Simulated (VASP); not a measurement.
Set up this calculation in VASP 6.6.1, as the native input.

* Task: single point
* Functional: r2SCAN
* Potentials or basis: VASP PAW PBE potentials, release 64 (Zn, V_sv, N)
* Cutoff: 520 eV
* k mesh: 7 × 7 × 7
* Occupations: fermi-dirac, width 0.0889 eV
* Spin: no spin polarisation
* Dipole correction: no
* Further INCAR settings: ALGO = Normal; EDIFF = 1e-06; NBANDS = 71

V2ZnN4:

```
CELL_PARAMETERS angstrom
0.00000 4.04671 4.04671
4.04671 0.00000 4.04671
4.04671 4.04671 0.00000
ATOMIC_POSITIONS crystal
Zn 0.12500 0.12500 0.12500
Zn 0.87500 0.87500 0.87500
V 0.50000 0.50000 0.50000
V 0.00000 0.50000 0.50000
V 0.50000 0.50000 0.00000
V 0.50000 0.00000 0.50000
N 0.26390 0.26390 0.26390
N 0.29170 0.73610 0.73610
N 0.26390 0.26390 0.70830
N 0.73610 0.29170 0.73610
N 0.70830 0.26390 0.26390
N 0.73610 0.73610 0.73610
N 0.26390 0.70830 0.26390
N 0.73610 0.73610 0.29170
```

The input as run:

POSCAR

```
V2ZnN4
1.0
    0.0000000000      4.0467056700      4.0467056700
    4.0467056700      0.0000000000      4.0467056700
    4.0467056700      4.0467056700      0.0000000000
Zn V N
2 4 8
Direct
    0.1250000000      0.1250000000      0.1250000000
    0.8750000000      0.8750000000      0.8750000000
    0.5000000000      0.5000000000      0.5000000000
    0.0000000000      0.5000000000      0.5000000000
    0.5000000000      0.5000000000      0.0000000000
    0.5000000000      0.0000000000      0.5000000000
    0.2639000000      0.2639000000      0.2639000000
    0.2917000000      0.7361000000      0.7361000000
    0.2639000000      0.2639000000      0.7083000000
    0.7361000000      0.2917000000      0.7361000000
    0.7083000000      0.2639000000      0.2639000000
    0.7361000000      0.7361000000      0.7361000000
    0.2639000000      0.7083000000      0.2639000000
    0.7361000000      0.7361000000      0.2917000000
```

INCAR.step1

```
SYSTEM = V2ZnN4
  PREC = Accurate
  ENCUT = 520
  ISMEAR = -1
  SIGMA = 0.0889
  LREAL = .FALSE.
  LASPH = .TRUE.
  NELM = 100
  NBANDS = 71
  GGA = PE
  ALGO = Normal
  EDIFF = 1E-4
  LWAVE = .TRUE.
  LCHARG = .FALSE.
```

INCAR.step2

```
SYSTEM = V2ZnN4
  PREC = Accurate
  ENCUT = 520
  EDIFF = 1E-6
  ISMEAR = -1
  SIGMA = 0.0889
  LREAL = .FALSE.
  LASPH = .TRUE.
  NELM = 100
  ALGO = Normal
  ISIF = 2
  LWAVE = .FALSE.
  LCHARG = .TRUE.
  METAGGA = R2SCAN
  LMIXTAU = .TRUE.
  LELF = .TRUE.
  LVHAR = .TRUE.
  NBANDS = 71
  ISTART = 1
```

KPOINTS

```
regular mesh
0
G
  7 7 7
  0 0 0
```

Potentials or basis: VASP PAW PBE potentials, release 64 (Zn, V_sv, N).

Run with:

```sh
$ cat potpaw_PBE.64/Zn/POTCAR potpaw_PBE.64/V_sv/POTCAR potpaw_PBE.64/N/POTCAR > POTCAR
$ cp INCAR.step1 INCAR
$ mpirun -np 1 vasp_std > vasp.out
$ cp INCAR.step2 INCAR
$ mpirun -np 1 vasp_std > vasp.out
```

Results of the run:

| Quantity | Value |
| --- | --- |
| Pressure | 19.6 GPa |
| Largest force | 1.590 eV/Å |
| Band gap on the k mesh | zero (bands 58 and 59 overlap by 0.22 eV) |

Caveat: the cell stands under pressure; the PAW data sets were made with another functional, which shifts forces and pressure a little; the run has no spin polarisation.

It took 27 min on 1 thread of AMD EPYC 7R43 64-Core Processor (Zen 3) (shared host), peak memory 0.4 GiB.
